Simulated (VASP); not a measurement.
# ZnS (F-43m) in VASP: a series of runs

Aim: see how the results for ZnS move with the level of theory and the settings. Levels: PBE, PBEsol, LDA. Tasks: dielectric tensor, elastic constants.

All numbers are computed with VASP 6.6.1; they aren't measurements. Logs are shortened: lines on timing, memory, paths and dates and some standing lists are left out, and cuts for length are marked.

## 1. The cell of the first run

Symmetry: F-43m, No. 216, cubic system. The conventional cell has a = 5.404 Å, b = 5.404 Å, c = 5.404 Å, α = 90.00°, β = 90.00°, γ = 90.00°. Zn (site symmetry -43m) has 4 S at 2.34 Å within 3.1 Å. Within 3.1 Å of S (site symmetry -43m) lie 4 Zn at 2.34 Å.

## 2. Dielectric tensor, PBE

Input file INCAR:

```
PREC = Accurate
ENCUT = 520
EDIFF = 1E-8
ISMEAR = 0
SIGMA = 0.01
LREAL = F
LASPH = T
NELM = 100
ALGO = Normal
ISIF = 2
LWAVE = F
LCHARG = F
GGA = PE
LEPSILON = T
```

Input file KPOINTS:

```
Automatic mesh
0
Gamma
  9 9 9
```

Input file POSCAR:

```
ZnS
1.0
    0.0000000000      2.7020000000      2.7020000000
    2.7020000000      0.0000000000      2.7020000000
    2.7020000000      2.7020000000      0.0000000000
Zn S
1 1
Direct
    0.7500000000      0.7500000000      0.7500000000
    0.0000000000      0.0000000000      0.0000000000
```

Potentials or basis: VASP PAW PBE potentials, release 64 (Zn, S).

The run is started by

```
cat potpaw_PBE.64/Zn/POTCAR potpaw_PBE.64/S/POTCAR > POTCAR
mpirun -np 1 vasp_std > vasp.out
```

OUTCAR:

```text
PREC = Accurate
   ENCUT = 520
   EDIFF = 1E-8
   ISMEAR = 0
   LREAL = F
   LASPH = T
   NELM = 100
   ISIF = 2
   GGA = PE
   LEPSILON = T

 ion  position               nearest neighbor table
   1  0.750  0.750  0.750-   2 2.34   2 2.34   2 2.34   2 2.34
   2  0.000  0.000  0.000-   1 2.34   1 2.34   1 2.34   1 2.34

  LATTYP: Found a face centered cubic cell.
 ALAT       =     5.4040000000

  Lattice vectors:

 A1 = (   0.0000000000,   2.7020000000,   2.7020000000)
 A2 = (   2.7020000000,   0.0000000000,   2.7020000000)
 A3 = (   2.7020000000,   2.7020000000,   0.0000000000)

Analysis of symmetry for initial positions (statically):
=====================================================================
 Subroutine PRICEL returns:
 Original cell was already a primitive cell.

 Routine SETGRP: Setting up the symmetry group for a
 face centered cubic supercell.

 Subroutine GETGRP returns: Found 24 space group operations
 (whereof 24 operations were pure point group operations)
 out of a pool of 48 trial point group operations.

The static configuration has the point symmetry T_d .

Analysis of symmetry for dynamics (positions and initial velocities):
=====================================================================
 Subroutine PRICEL returns:
 Original cell was already a primitive cell.

 Routine SETGRP: Setting up the symmetry group for a
 face centered cubic supercell.

 Subroutine GETGRP returns: Found 24 space group operations
 (whereof 24 operations were pure point group operations)
 out of a pool of 48 trial point group operations.

The dynamic configuration has the point symmetry T_d .

 Subroutine INISYM returns: Found 24 space group operations
 (whereof 24 operations are pure point group operations),
 and found     1 'primitive' translations

----------------------------------------------------------------------------------------

                                     Primitive cell

  volume of cell :      39.4535

  direct lattice vectors                    reciprocal lattice vectors
     0.000000000  2.702000000  2.702000000    -0.185048113  0.185048113  0.185048113
     2.702000000  0.000000000  2.702000000     0.185048113 -0.185048113  0.185048113
     2.702000000  2.702000000  0.000000000     0.185048113  0.185048113 -0.185048113

  length of vectors
     3.821205046  3.821205046  3.821205046     0.320512733  0.320512733  0.320512733

  position of ions in fractional coordinates (direct lattice)
     0.750000000  0.750000000  0.750000000
     0.000000000  0.000000000  0.000000000

  ion indices of the primitive-cell ions
   primitive index   ion index
                 1           1
                 2           2

----------------------------------------------------------------------------------------

 KPOINTS: Automatic mesh

Automatic generation of k-mesh.
 Grid dimensions read from file:
 generate k-points for:    9    9    9

 Generating k-lattice:

  Cartesian coordinates                     Fractional coordinates (reciprocal lattice)
    -0.020560901  0.020560901  0.020560901     0.111111111  0.000000000  0.000000000
     0.020560901 -0.020560901  0.020560901     0.000000000  0.111111111  0.000000000
     0.020560901  0.020560901 -0.020560901     0.000000000  0.000000000  0.111111111

  Length of vectors
     0.035612526  0.035612526  0.035612526

  Shift w.r.t. Gamma in fractional coordinates (k-lattice)
     0.000000000  0.000000000  0.000000000

 Subroutine IBZKPT returns following result:
 ===========================================

 Found     35 irreducible k-points:

 Following reciprocal coordinates:
[... 75 lines left out ...]
 non-spin polarized calculation
 Gauss-broadening in eV      SIGMA  =   0.01
  energy-cutoff  :      520.00
  volume of cell :       39.45
 maximum number of plane-waves:      1073
   NGX = 15   NGY = 15   NGZ = 15

--------------------------------------- Ionic step        1  -------------------------------------------

 number of electron      18.0000000 magnetization

 E-fermi :   2.2198     XC(G=0):  -9.6300

 val. band max:        2.1064983697   @ k =   0.0000   0.0000   0.0000
 cond. band min:       4.2212326803   @ k =   0.0000   0.0000   0.0000
 fundamental gap:      2.1147343106
 Fermi energy:         2.2198107851

 k-point     1 :       0.0000    0.0000    0.0000
  band No.  band energies     occupation
      1     -11.0337      2.00000
      2      -4.2319      2.00000
      3      -4.2319      2.00000
      4      -4.2319      2.00000
      5      -3.7336      2.00000
      6      -3.7336      2.00000
      7       2.1065      2.00000
      8       2.1065      2.00000
      9       2.1065      2.00000
     10       4.2212      0.00000
     11       8.5033      0.00000
     12       8.5033      0.00000
     13       8.5033      0.00000
[... 354 lines left out ...]
  band No.  band energies     occupation
      1      -9.8398      2.00000
      2      -4.2616      2.00000
      3      -3.9029      2.00000
      4      -3.9029      2.00000
      5      -3.6605      2.00000
      6      -3.5768      2.00000
      7      -2.2889      2.00000
      8      -0.0563      2.00000
      9      -0.0563      2.00000
     10       5.5746      0.00000
     11       6.2376      0.00000
     12      12.8294      0.00000
     13      13.6518      0.00000

 [... further k-points ...]

  FORCE on cell =-STRESS in cart. coord.  units (eV):
  Direction    XX          YY          ZZ          XY          YZ          ZX
  --------------------------------------------------------------------------------------
  -------------------------------------------------------------------------------------
  Total        0.4321254      0.4321254      0.4321254     -0.0000000     -0.0000000      0.0000000
  in kB       17.5482702     17.5482702     17.5482702     -0.0000000     -0.0000000      0.0000000
  external PRESSURE =      17.5482702 kB  Pullay stress =       0.0000000 kB

 VOLUME and BASIS-vectors are now :
 -----------------------------------------------------------------------------
  energy-cutoff  :      520.00
  volume of cell :       39.45
      direct lattice vectors                 reciprocal lattice vectors
     0.000000000  2.702000000  2.702000000    -0.185048113  0.185048113  0.185048113
     2.702000000  0.000000000  2.702000000     0.185048113 -0.185048113  0.185048113
     2.702000000  2.702000000  0.000000000     0.185048113  0.185048113 -0.185048113

 POSITION                                       TOTAL-FORCE (eV/Angst)
 -----------------------------------------------------------------------------------
      4.05300      4.05300      4.05300        -0.000000     -0.000000     -0.000000
      0.00000      0.00000      0.00000         0.000000      0.000000      0.000000
 -----------------------------------------------------------------------------------
    total drift:                                0.000001      0.000001      0.000001

  FREE ENERGIE OF THE ION-ELECTRON SYSTEM (eV)
  ---------------------------------------------------
  free  energy   TOTEN  =        -6.8472577275 eV

  energy  without entropy=       -6.8472577275  energy(sigma->0) =       -6.84725773

 HEAD OF MICROSCOPIC STATIC DIELECTRIC TENSOR (INDEPENDENT PARTICLE, excluding Hartree and local field effects)
 ------------------------------------------------------
           6.337481    -0.000000     0.000000
           0.000000     6.337481    -0.000000
          -0.000000    -0.000000     6.337481
 ------------------------------------------------------

 Free energy of the ion-electron system (eV)
  ---------------------------------------------------
  ---------------------------------------------------
  free energy    TOTEN  =        -0.58447076 eV

  energy without entropy =       -0.58447076

------------------------ aborting loop because EDIFF is reached ----------------------------------------

--------------------------------------- Ionic step        2  -------------------------------------------

------------------------ aborting loop because EDIFF is reached ----------------------------------------

--------------------------------------- Ionic step        3  -------------------------------------------

 Free energy of the ion-electron system (eV)
  ---------------------------------------------------
  ---------------------------------------------------
  free energy    TOTEN  =        -0.58447073 eV

  energy without entropy =       -0.58447073

------------------------ aborting loop because EDIFF is reached ----------------------------------------

 PIEZOELECTRIC TENSOR FIELD DIRECTION 3  (e Angst)
 -----------------------------------------------------------------------------
    -0.00087 -1.65811  0.00000           ( -0.00000  0.02145  0.00000)
    -1.65811 -0.00087  0.00000           (  0.02145 -0.00000  0.00000)
     0.00000  0.00000  0.00008           (  0.00000  0.00000 -0.00000)

 PIEZOELECTRIC TENSOR FIELD DIRECTION 3  (C/m^2)
 -----------------------------------------------------------------------------
    -0.00035 -0.67334  0.00000
    -0.67334 -0.00035  0.00000
     0.00000  0.00000  0.00003

 MACROSCOPIC STATIC DIELECTRIC TENSOR (including local field effects in DFT)
 ------------------------------------------------------
           5.951715    -0.000000     0.000000
           0.000000     5.951715    -0.000000
          -0.000000    -0.000000     5.951715
 ------------------------------------------------------

 PIEZOELECTRIC TENSOR (including local field effects)  for field in x, y, z        (e  Angst)
          XX          YY          ZZ          XY          YZ          ZX
  --------------------------------------------------------------------------------
  x    -0.00000     0.00000     0.00000     0.00000    -1.67346    -0.00000
  y     0.00000     0.00000    -0.00000     0.00000     0.00000    -1.67346
  z     0.00000     0.00000     0.00000    -1.67346     0.00000     0.00000

 PIEZOELECTRIC TENSOR (including local field effects)  for field in x, y, z        (C/m^2)
          XX          YY          ZZ          XY          YZ          ZX
  --------------------------------------------------------------------------------
  x    -0.00000     0.00000     0.00000     0.00000    -0.67958    -0.00000
  y     0.00000     0.00000    -0.00000     0.00000     0.00000    -0.67958
  z     0.00000     0.00000     0.00000    -0.67958     0.00000     0.00000

 BORN EFFECTIVE CHARGES (including local field effects) (in |e|, cummulative output)
 ---------------------------------------------------------------------------------
 ion    1
    1     2.01007     0.00000     0.00000
    2     0.00000     2.01007     0.00000
    3     0.00000     0.00000     2.01007
 ion    2
    1    -2.01007     0.00000     0.00000
    2     0.00000    -2.01007     0.00000
    3     0.00000     0.00000    -2.01007
```

Run time: 3.1 min. Hardware: 1 thread of Intel Xeon Platinum 8488C (Sapphire Rapids), shared host; peak memory 0.3 GiB.

What came out:

```yaml
Band_gap_on_the_k_mesh: 2.11 eV
Electronic_dielectric_tensor_diagonal: 5.95
Born_charges_mean_of_the_diagonal: Zn +2.01; S -2.01 e
```

Electronic dielectric tensor:
```
5.95 0.00 0.00
0.00 5.95 0.00
0.00 0.00 5.95
```

Born effective charge tensors (e):
atom 1, Zn
```
2.01 0.00 0.00
0.00 2.01 0.00
0.00 0.00 2.01
```
atom 2, S
```
-2.01  0.00  0.00
 0.00 -2.01  0.00
 0.00  0.00 -2.01
```

PBE gaps usually lie below the measured ones, often by a third to a half.

## 3. Elastic constants, PBEsol

Input file INCAR:

```
SYSTEM = ZnS
PREC = Accurate ; ENCUT = 600
EDIFF = 1E-8 ; ISMEAR = 0
SIGMA = 0.01 ; LREAL = .FALSE.
LASPH = .TRUE. ; NELM = 60
ALGO = Normal ; ISIF = 3
LWAVE = .FALSE. ; LCHARG = .FALSE.
GGA = PS ; NBANDS = 16
IBRION = 6 ; NFREE = 2
POTIM = 0.015 ; NSW = 1
```

Input file KPOINTS:

```
regular mesh
0
G
  7 7 7
  0 0 0
```

POSCAR is that of step 2.

Potentials or basis: VASP PAW PBE potentials, release 64 (Zn, S).

The run is started by

```
cat potpaw_PBE.64/Zn/POTCAR potpaw_PBE.64/S/POTCAR > POTCAR
mpirun -np 1 vasp_std > vasp.out
```

OUTCAR:

```text
SYSTEM = ZnS
   PREC = Accurate
   ENCUT = 600
   EDIFF = 1E-8
   ISMEAR = 0
   LREAL = .FALSE.
   LASPH = .TRUE.
   NELM = 60
   ISIF = 3
   GGA = PS
   IBRION = 6
   NFREE = 2
   POTIM = 0.015
   NSW = 1

 ion  position               nearest neighbor table
   1  0.750  0.750  0.750-   2 2.34   2 2.34   2 2.34   2 2.34
   2  0.000  0.000  0.000-   1 2.34   1 2.34   1 2.34   1 2.34
[... 900 lines left out ...]
             X         Y         Z           dx          dy          dz
      4.053000  4.053000  4.053000    -0.573423    0.000000   -0.000000
      0.000000  0.000000  0.000000     0.819259   -0.000000   -0.000000
[... 21 lines left out ...]
   6 f/i=    0.001843 THz     0.011577 2PiTHz    0.061461 cm-1     0.007620 meV
             X         Y         Z           dx          dy          dz
      4.053000  4.053000  4.053000     0.501192   -0.582880   -0.283273
      0.000000  0.000000  0.000000     0.350798   -0.407975   -0.198271

--------------------------------------------------------------------------------------------------------

 ELASTIC MODULI CONTR FROM IONIC RELAXATION (kBar)
 Direction    XX          YY          ZZ          XY          YZ          ZX
 --------------------------------------------------------------------------------
 XX          -0.0000     -0.0000     -0.0000      0.0000      0.0000     -0.0000
 YY          -0.0000     -0.0000      0.0000      0.0000      0.0000     -0.0000
 ZZ          -0.0000      0.0000     -0.0000      0.0000      0.0000      0.0000
 XY           0.0000      0.0000      0.0000   -194.4857     -0.0000      0.0000
 YZ           0.0000      0.0000      0.0000     -0.0000   -194.4857      0.0000
 ZX          -0.0000     -0.0000      0.0000      0.0000      0.0000   -194.4857
 --------------------------------------------------------------------------------

 TOTAL ELASTIC MODULI (kBar)
 Direction    XX          YY          ZZ          XY          YZ          ZX
 --------------------------------------------------------------------------------
 XX        1011.9939    582.6807    582.6807      0.0000      0.0000     -0.0000
 YY         582.6807   1011.9939    582.6807      0.0000     -0.0000     -0.0000
 ZZ         582.6807    582.6807   1011.9939      0.0000      0.0000      0.0000
 XY           0.0000      0.0000      0.0000    476.8260     -0.0000      0.0000
 YZ           0.0000     -0.0000      0.0000     -0.0000    476.8260      0.0000
 ZX          -0.0000     -0.0000      0.0000      0.0000      0.0000    476.8260
 --------------------------------------------------------------------------------
```

OSZICAR:

```text
N       E                     dE             d eps       ncg     rms          rms(c)
DAV:   1     0.872157597041E+02    0.87216E+02   -0.92070E+03   640   0.147E+03
DAV:   2    -0.229917028967E+01   -0.89515E+02   -0.84179E+02   720   0.280E+02
DAV:   3    -0.793111412771E+01   -0.56319E+01   -0.56054E+01   824   0.638E+01
[... 207 lines left out ...]
DAV:   4    -0.758227524306E+01    0.18729E-04   -0.11782E-04  2368   0.815E-02    0.153E-02
DAV:   5    -0.758227527506E+01   -0.32002E-07   -0.27745E-05  2400   0.405E-02    0.139E-02
DAV:   6    -0.758227532968E+01   -0.54618E-07   -0.13551E-06  2632   0.918E-03    0.772E-03
DAV:   7    -0.758227531613E+01    0.13545E-07   -0.16941E-07  2616   0.388E-03    0.612E-04
DAV:   8    -0.758227531591E+01    0.22465E-09   -0.24812E-08  2280   0.154E-03
  17 F= -.75822753E+01 E0= -.75822753E+01  d E =-.200148E-17
```

stdout:

```text
POSCAR found type information on POSCAR ZnS
 POSCAR found :  2 types and       2 ions
 scaLAPACK will be used
 -----------------------------------------------------------------------------
|                                                                             |
|                                                                             |
|     You enforced a specific xc type in the INCAR file but a different       |
|     I HOPE YOU KNOW WHAT YOU ARE DOING!                                     |
[... 32 lines left out ...]
 Finite differences progress:
 bond charge predicted
 Finite differences progress:
 bond charge predicted
 Finite differences progress:
 bond charge predicted
 Finite differences progress:
 bond charge predicted
 Finite differences progress:
 bond charge predicted
 Finite differences progress:
 bond charge predicted
 Finite differences progress:
```

Run time: 7.7 min. Hardware: 1 thread of AMD EPYC 9R45 (Zen 5), shared host; peak memory 0.25 GiB.

Results:

```
Elastic constants C11, C12, C44                         : 99, 56, 48 GPa
Voigt bulk modulus                                      : 71 GPa
Highest phonon frequency at Γ, LO-TO splitting left out : 267 cm⁻¹
```

Phonon frequencies in cm⁻¹ (negative: imaginary):
| q point | frequencies |
| --- | --- |
| (0.000, 0.000, 0.000) | 0 0 0 267 267 267 |

Elastic tensor in Voigt notation (GPa, in the Cartesian axes of the cell as first typed):
```
99 56 56  0  0  0
56 99 56  0  0  0
56 56 99  0  0  0
 0  0  0 48  0  0
 0  0  0  0 48  0
 0  0  0  0  0 48
```

Clamped-ion elastic tensor (GPa):
```
99 56 56  0  0  0
56 99 56  0  0  0
56 56 99  0  0  0
 0  0  0 67  0  0
 0  0  0  0 67  0
 0  0  0  0  0 67
```

Pressure term: the cell is under a tension of 1.8 GPa (a pressure of −1.8 GPa), the mean of the first three numbers on the first "in kB" line of OUTCAR. That line isn't among those quoted here. VASP's IBRION = 6 tables leave the pressure out of the nine constants of the upper-left block (C11, C12, …, C33). This is a convention, and it matters only for a stressed cell: the moduli and the test of stability need the slopes of stress against strain, which include it. So 1.8 GPa was taken from those nine, and the others, such as C44, are unchanged. That makes C11 99 GPa in place of 101, and the Voigt bulk modulus 71 GPa in place of 73. The table in the OUTCAR excerpt is as VASP printed it.

Caveat: the cell is under stress, which shifts elastic constants; the PAW data sets were made with another functional, which shifts forces and pressure a little.

(Part 1 of 2 ends here.)
